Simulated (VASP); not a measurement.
Wanted: the native input for a VASP 6.6.1 run.

| Item | Value |
| --- | --- |
| Task | density of states |
| Functional | PBE |
| Potentials or basis | VASP PAW PBE potentials, release 64 (Co) |
| Cutoff | 520 eV |
| k mesh | 15 × 15 × 8 |
| Occupations | fermi-dirac, width 0.08 eV |
| Spin | no spin polarisation |
| Dipole correction | no |
| k mesh for the DOS | 23 × 23 × 12 |
| Occupations for the DOS | tetrahedron |
| Further INCAR settings | ALGO = Normal; EDIFF = 1e-06; NBANDS = 16 |

Crystal: Co.

```
Co
1.0
     2.48736    0.00000    0.00000
    -1.24368    2.15412    0.00000
     0.00000    0.00000    4.06329
Co
2
Cartesian
  1.2437 0.7180 1.0559
  0.0000 1.4361 3.0074
```

One way to write it, as run:

POSCAR

```
Co
1.0
    2.4873648738      0.0000000000      0.0000000000
   -1.2436824369      2.1541211692      0.0000000000
    0.0000000000      0.0000000000      4.0632895034
Co
2
Direct
    0.6666666667      0.3333333333      0.2598610000
    0.3333333333      0.6666666667      0.7401390000
```

INCAR.step1

```
SYSTEM = Co
  PREC = Accurate
  ENCUT = 520
  EDIFF = 1E-6
  ISMEAR = -1
  SIGMA = 0.08
  LREAL = .False.
  LASPH = .True.
  NELM = 100
  ALGO = Normal
  ISIF = 2
  LWAVE = .False.
  LCHARG = .True.
  LMAXMIX = 4
  GGA = PE
  NBANDS = 16
```

KPOINTS.step1

```
Automatic mesh
0
Gamma
  15 15 8
  0 0 0
```

INCAR.step2

```
SYSTEM = Co
  PREC = Accurate
  ENCUT = 520
  EDIFF = 1E-6
  ISMEAR = -5
  SIGMA = 0.08
  LREAL = .False.
  LASPH = .True.
  NELM = 100
  ALGO = Normal
  ISIF = 2
  LWAVE = .False.
  LCHARG = .False.
  LMAXMIX = 4
  GGA = PE
  LORBIT = 11
  NBANDS = 16
  NEDOS = 2001
  ICHARG = 11
```

KPOINTS.step2

```
Automatic mesh
0
Gamma
  23 23 12
  0 0 0
```

Potentials or basis: VASP PAW PBE potentials, release 64 (Co).

Launch:

```sh
$ cat potpaw_PBE.64/Co/POTCAR > POTCAR
$ cp INCAR.step1 INCAR
$ cp KPOINTS.step1 KPOINTS
$ mpirun -np 1 vasp_std > vasp.out
$ cp INCAR.step2 INCAR
$ cp KPOINTS.step2 KPOINTS
$ mpirun -np 1 vasp_std > vasp.out
```

It gave:

```json
{"Valence electrons inside the program's atomic spheres": "Co 8.27"}
```

Caveat: the run has no spin polarisation.

Wall time 100 s on 1 thread of Intel Xeon 6975P-C (shared host), peak memory 0.3 GiB.
